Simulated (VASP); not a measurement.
# KTaBi3 (Pm-3m) in VASP: single point with r2SCAN

Aim: the single point of KTaBi3 with r2SCAN.

Program: VASP 6.6.1. These are calculated values, not measurements. Logs are shortened: lines on timing, memory, paths and dates and some standing lists are left out, and cuts for length are marked.

## 1. The cell of the first run

Symmetry: Pm-3m, No. 221, cubic system. Conventional cell: a = 4.920 Å, b = 4.920 Å, c = 4.920 Å, α = 90.00°, β = 90.00°, γ = 90.00°. Within 4.6 Å of K (site symmetry m-3m) lie 12 Bi at 3.48 Å and 8 Ta at 4.26 Å. Ta (site symmetry m-3m) has 6 Bi at 2.46 Å within 3.2 Å. Bi (site symmetry 4/mmm) has 2 Ta at 2.46 Å within 3.2 Å.

## 2. Single point, r2SCAN

File POSCAR:

```
KTaBi3
1.0
    4.9199130000      0.0000000000      0.0000000000
    0.0000000000      4.9199130000      0.0000000000
    0.0000000000      0.0000000000      4.9199130000
K Ta Bi
1 1 3
Direct
    0.0000000000      0.0000000000      0.0000000000
    0.5000000000      0.5000000000      0.5000000000
    0.5000000000      0.5000000000      0.0000000000
    0.0000000000      0.5000000000      0.5000000000
    0.5000000000      0.0000000000      0.5000000000
```

File INCAR.step1:

```
SYSTEM = KTaBi3
  ALGO = Normal
  EDIFF = 1E-5
  ENCUT = 550
  GGA = PE
  GGA_COMPAT = .FALSE.
  ISMEAR = -1
  LASPH = .TRUE.
  LCHARG = .FALSE.
  LREAL = .FALSE.
  LWAVE = .TRUE.
  NBANDS = 40
  NELM = 120
  PREC = Accurate
  SIGMA = 0.1
```

File INCAR.step2:

```
SYSTEM = KTaBi3
  ALGO = Normal
  EDIFF = 1E-6
  ENCUT = 550
  GGA_COMPAT = .FALSE.
  ISIF = 2
  ISMEAR = -1
  ISTART = 1
  LASPH = .TRUE.
  LCHARG = .TRUE.
  LELF = .TRUE.
  LMIXTAU = .TRUE.
  LREAL = .FALSE.
  LVHAR = .TRUE.
  LWAVE = .FALSE.
  METAGGA = R2SCAN
  NBANDS = 40
  NELM = 120
  PREC = Accurate
  SIGMA = 0.1
```

File KPOINTS:

```
k-points
0
G
  7 7 7
  0 0 0
```

Potentials or basis: VASP PAW PBE potentials, release 64 (K_sv, Ta_pv, Bi_d).

On the command line:

```bash
> cat potpaw_PBE.64/K_sv/POTCAR potpaw_PBE.64/Ta_pv/POTCAR potpaw_PBE.64/Bi_d/POTCAR > POTCAR
> cp INCAR.step1 INCAR
> mpirun -np 1 vasp_std > vasp.out
> cp INCAR.step2 INCAR
> mpirun -np 1 vasp_std > vasp.out
```

OUTCAR:

```text
SYSTEM = KTaBi3
   EDIFF = 1E-6
   ENCUT = 550
   ISIF = 2
   ISMEAR = -1
   ISTART = 1
   LASPH = .TRUE.
   LREAL = .FALSE.
   METAGGA = R2SCAN
   NELM = 120
   PREC = Accurate

 ion  position               nearest neighbor table
   1  0.000  0.000  0.000-   3 3.48   4 3.48   5 3.48   4 3.48   5 3.48   3 3.48   4 3.48   4 3.48
                             3 3.48   5 3.48   5 3.48   3 3.48
   2  0.500  0.500  0.500-   3 2.46   4 2.46   5 2.46   3 2.46   5 2.46   4 2.46
   3  0.500  0.500  0.000-   2 2.46   2 2.46   4 3.48   5 3.48   1 3.48   4 3.48   5 3.48   1 3.48
                             5 3.48   5 3.48   1 3.48   4 3.48   4 3.48   1 3.48
   4  0.000  0.500  0.500-   2 2.46   2 2.46   3 3.48   5 3.48   1 3.48   3 3.48   1 3.48   5 3.48
                             1 3.48   1 3.48   3 3.48   5 3.48   3 3.48   5 3.48
   5  0.500  0.000  0.500-   2 2.46   2 2.46   3 3.48   4 3.48   1 3.48   3 3.48   1 3.48   3 3.48
                             4 3.48   3 3.48   1 3.48   4 3.48   1 3.48   4 3.48

  LATTYP: Found a simple cubic cell.
 ALAT       =     4.9199130000

  Lattice vectors:

 A1 = (   4.9199130000,   0.0000000000,   0.0000000000)
 A2 = (   0.0000000000,   4.9199130000,   0.0000000000)
 A3 = (   0.0000000000,   0.0000000000,   4.9199130000)

Analysis of symmetry for initial positions (statically):
=====================================================================
 Subroutine PRICEL returns:
 Original cell was already a primitive cell.

 Routine SETGRP: Setting up the symmetry group for a
 simple cubic supercell.

 Subroutine GETGRP returns: Found 48 space group operations
 (whereof 48 operations were pure point group operations)
 out of a pool of 48 trial point group operations.

The static configuration has the point symmetry O_h .

Analysis of symmetry for dynamics (positions and initial velocities):
=====================================================================
 Subroutine PRICEL returns:
 Original cell was already a primitive cell.

 Routine SETGRP: Setting up the symmetry group for a
 simple cubic supercell.

 Subroutine GETGRP returns: Found 48 space group operations
 (whereof 48 operations were pure point group operations)
 out of a pool of 48 trial point group operations.

The dynamic configuration has the point symmetry O_h .

 Subroutine INISYM returns: Found 48 space group operations
 (whereof 48 operations are pure point group operations),
 and found     1 'primitive' translations

----------------------------------------------------------------------------------------

                                     Primitive cell

  volume of cell :     119.0892

  direct lattice vectors                    reciprocal lattice vectors
     4.919913000  0.000000000  0.000000000     0.203255627  0.000000000  0.000000000
     0.000000000  4.919913000  0.000000000     0.000000000  0.203255627  0.000000000
     0.000000000  0.000000000  4.919913000     0.000000000  0.000000000  0.203255627

  length of vectors
     4.919913000  4.919913000  4.919913000     0.203255627  0.203255627  0.203255627

  position of ions in fractional coordinates (direct lattice)
     0.000000000  0.000000000  0.000000000
     0.500000000  0.500000000  0.500000000
     0.500000000  0.500000000  0.000000000
     0.000000000  0.500000000  0.500000000
     0.500000000  0.000000000  0.500000000

  ion indices of the primitive-cell ions
   primitive index   ion index
                 1           1
                 2           2
                 3           3
                 4           4
                 5           5

----------------------------------------------------------------------------------------

 KPOINTS: k-points

Automatic generation of k-mesh.
 Grid dimensions read from file:
 generate k-points for:    7    7    7

 Generating k-lattice:

  Cartesian coordinates                     Fractional coordinates (reciprocal lattice)
     0.029036518  0.000000000  0.000000000     0.142857143  0.000000000  0.000000000
     0.000000000  0.029036518  0.000000000     0.000000000  0.142857143  0.000000000
     0.000000000  0.000000000  0.029036518     0.000000000  0.000000000  0.142857143

  Length of vectors
     0.029036518  0.029036518  0.029036518

  Shift w.r.t. Gamma in fractional coordinates (k-lattice)
     0.000000000  0.000000000  0.000000000

 Subroutine IBZKPT returns following result:
 ===========================================

 Found     20 irreducible k-points:

 Following reciprocal coordinates:
            Coordinates               Weight
  0.000000  0.000000  0.000000      1.000000
  0.142857  0.000000  0.000000      6.000000
  0.285714  0.000000  0.000000      6.000000
  0.428571  0.000000  0.000000      6.000000
  0.142857  0.142857  0.000000     12.000000
  0.285714  0.142857  0.000000     24.000000
[... 12 lines left out ...]
  0.428571  0.428571  0.285714     24.000000
  0.428571  0.428571  0.428571      8.000000
   k-points           NKPTS =     20   k-points in BZ     NKDIM =     20   number of bands    NBANDS=     40
   number of dos      NEDOS =    301   number of ions     NIONS =      5
   total plane-waves  NPLWV =  64000
   dimension x,y,z NGX =    40 NGY =   40 NGZ =   40
   dimension x,y,z NGXF=    80 NGYF=   80 NGZF=   80
   ions per type =               1   1   3
   NGX,Y,Z   is equivalent  to a cutoff of  13.52, 13.52, 13.52 a.u.
   NGXF,Y,Z  is equivalent  to a cutoff of  27.03, 27.03, 27.03 a.u.
 SYSTEM =  KTaBi3
   PREC   = accura    normal or accurate (medium, high low for compatibility)
   ISTART =      1    job   : 0-new  1-cont  2-samecut
   ICHARG =      0    charge: 1-file 2-atom 10-const
   ISPIN  =      1    spin polarized calculation?
   LNONCOLLINEAR =      F non collinear calculations
   LSORBIT =      F    spin-orbit coupling
   LASPH  =      T    aspherical Exc in radial PAW
   ENCUT  =  550.0 eV  40.42 Ry    6.36 a.u.   9.41  9.41  9.41*2*pi/ulx,y,z
   NELM   =    120;   NELMIN=  2; NELMDL=  0     # of ELM steps
   EDIFF  = 0.1E-05   stopping-criterion for ELM
   LREAL  =      F    real-space projection
   EDIFFG = 0.1E-04   stopping-criterion for IOM
   NSW    =      0    number of steps for IOM
   IBRION =     -1    ionic relax: 0-MD 1-quasi-New 2-CG
   NFREE  =      0    steps in history (QN), initial steepest desc. (CG)
   ISIF   =      2    stress and relaxation
   ISYM   =      2    0-nonsym 1-usesym 2-fastsym
   POTIM  = 0.5000    time-step for ionic-motion
   TEBEG  =    0.0;   TEEND  =   0.0 temperature during run
   PSTRESS=    0.0 pullay stress
   NELECT =      65.0000    total number of electrons
   NUPDOWN=      -1.0000    fix difference up-down
   EMIN   =  10.00;   EMAX   =-10.00  energy-range for DOS
   EFERMI =   0.00;   METHOD = LEGACY
   ISMEAR =    -1;   SIGMA  =   0.10  broadening in eV -4-tet -1-fermi 0-gaus
   EFERMI_NEDOS =   21; number of points for ismear=-14 and -15
   IALGO  =     38    algorithm
   IMIX   =      4    mixing-type and parameters
     AMIX     =   0.40;   BMIX     =  1.00
     AMIX_MAG =   1.60;   BMIX_MAG =  1.00
  volume/ion in A,a.u.               =      23.82       160.73
  Fermi-wavevector in a.u.,A,eV,Ry     =   1.337894  2.528254 24.353906  1.789962
  Thomas-Fermi vector in A             =   2.466407
   LORBIT       =      0    0 simple, 1 ext, 2 COOP (PROOUT), +10 PAW based schemes
   METAGGA = R2SCAN    functional components
   LHFCALC =     F    Hartree Fock is set to
   AEXX    =    0.0000 exact exchange contribution
   IVDW    =     0    specifies the selected vdW correction
   LEPSILON=     F    determine dielectric tensor
   LRPA    =     F    only Hartree local field effects (RPA)
 non-spin polarized calculation
  energy-cutoff  :      550.00
  volume of cell :      119.09
 maximum number of plane-waves:      3507
 NGX is ok and might be reduce to    40

 number of electron      64.9999982 magnetization

 Free energy of the ion-electron system (eV)
  ---------------------------------------------------
  ext. energy  EPLUGINS =         0.00000000
  ---------------------------------------------------
  free energy    TOTEN  =      -224.23925875 eV

  energy without entropy =     -224.19406266  energy(sigma->0) =     -224.21666071

 E-fermi :   8.4467     XC(G=0): -11.6071

 val. band max:        8.4371456280   @ k =   0.1429   0.1429   0.0000
 cond. band min:       8.5846803274   @ k =   0.1429   0.1429   0.1429
 fundamental gap:      0.1475346994
 Fermi energy:         8.4466660848

 k-point     1 :       0.0000    0.0000    0.0000
  band No.  band energies     occupation
      1     -27.6256      2.00000
      2     -27.6256      2.00000
      3     -27.6256      2.00000
      4     -24.4236      2.00000
      5     -15.8982      2.00000
      6     -15.8773      2.00000
[... 32 lines left out ...]
     39      11.0584      0.00000
     40      11.0584      0.00000

 k-point     2 :       0.1429    0.0000    0.0000
  band No.  band energies     occupation
      1     -27.6498      2.00000
      2     -27.6265      2.00000
      3     -27.6265      2.00000
      4     -24.4233      2.00000
      5     -15.8924      2.00000
      6     -15.8771      2.00000
[... 32 lines left out ...]
     39      11.3011      0.00000
     40      11.3364      0.00000

 k-point     3 :       0.2857    0.0000    0.0000
  band No.  band energies     occupation
      1     -27.7034      2.00000
      2     -27.6283      2.00000
      3     -27.6283      2.00000
      4     -24.4226      2.00000
      5     -15.8918      2.00000
      6     -15.8767      2.00000
[... 681 lines left out ...]
  band No.  band energies     occupation
      1     -27.7524      2.00000
      2     -27.7524      2.00000
      3     -27.7116      2.00000
      4     -24.4208      2.00000
      5     -15.6721      2.00000
      6     -15.6035      2.00000
[... 32 lines left out ...]
     39      14.3664      0.00000
     40      14.4741      0.00000

 k-point    20 :       0.4286    0.4286    0.4286
  band No.  band energies     occupation
      1     -27.7538      2.00000
      2     -27.7538      2.00000
      3     -27.7538      2.00000
      4     -24.4206      2.00000
      5     -15.6014      2.00000
      6     -15.6014      2.00000
[... 32 lines left out ...]
     39      14.2029      0.00000
     40      14.4881      0.00000

------------------------ aborting loop because EDIFF is reached ----------------------------------------

  FORCE on cell =-STRESS in cart. coord.  units (eV):
  Direction    XX          YY          ZZ          XY          YZ          ZX
  --------------------------------------------------------------------------------------
  -------------------------------------------------------------------------------------
  Total       32.2118317     32.2118317     32.2118317      0.0000000      0.0000000     -0.0000000
  in kB      433.3649019    433.3649019    433.3649019      0.0000000      0.0000000     -0.0000000
  external PRESSURE =     433.3649019 kB  Pullay stress =       0.0000000 kB

 VOLUME and BASIS-vectors are now :
 -----------------------------------------------------------------------------
  energy-cutoff  :      550.00
  volume of cell :      119.09
      direct lattice vectors                 reciprocal lattice vectors
     4.919913000  0.000000000  0.000000000     0.203255627  0.000000000  0.000000000
     0.000000000  4.919913000  0.000000000     0.000000000  0.203255627  0.000000000
     0.000000000  0.000000000  4.919913000     0.000000000  0.000000000  0.203255627

 POSITION                                       TOTAL-FORCE (eV/Angst)
 -----------------------------------------------------------------------------------
      0.00000      0.00000      0.00000         0.000000      0.000000      0.000000
      2.45996      2.45996      2.45996         0.000000      0.000000      0.000000
      2.45996      2.45996      0.00000         0.000000      0.000000      0.000000
      0.00000      2.45996      2.45996         0.000000      0.000000      0.000000
      2.45996      0.00000      2.45996         0.000000      0.000000      0.000000
 -----------------------------------------------------------------------------------
    total drift:                               -0.000000     -0.000000     -0.000000

  FREE ENERGIE OF THE ION-ELECTRON SYSTEM (eV)
  ---------------------------------------------------
  free  energy   TOTEN  =      -224.2392587526 eV

  energy  without entropy=     -224.1940626644  energy(sigma->0) =     -224.21666071
```

Run time: 3 min. Hardware: 1 thread of Intel Xeon (Emerald Rapids), shared host; peak memory 0.32 GiB.

What came out:

```
Free energy            : -224.2393 eV
Pressure               : 43.3 GPa
Band gap on the k mesh : zero (an odd number of electrons rules out a gap without spin polarisation)
```

Caveat: the cell stands under pressure; the PAW data sets were made with another functional, which shifts forces and pressure a little; spin-orbit coupling is left out, which moves the levels of the heavy elements.

The gap in the log of VASP goes by the Fermi energy; the results here count the filled bands.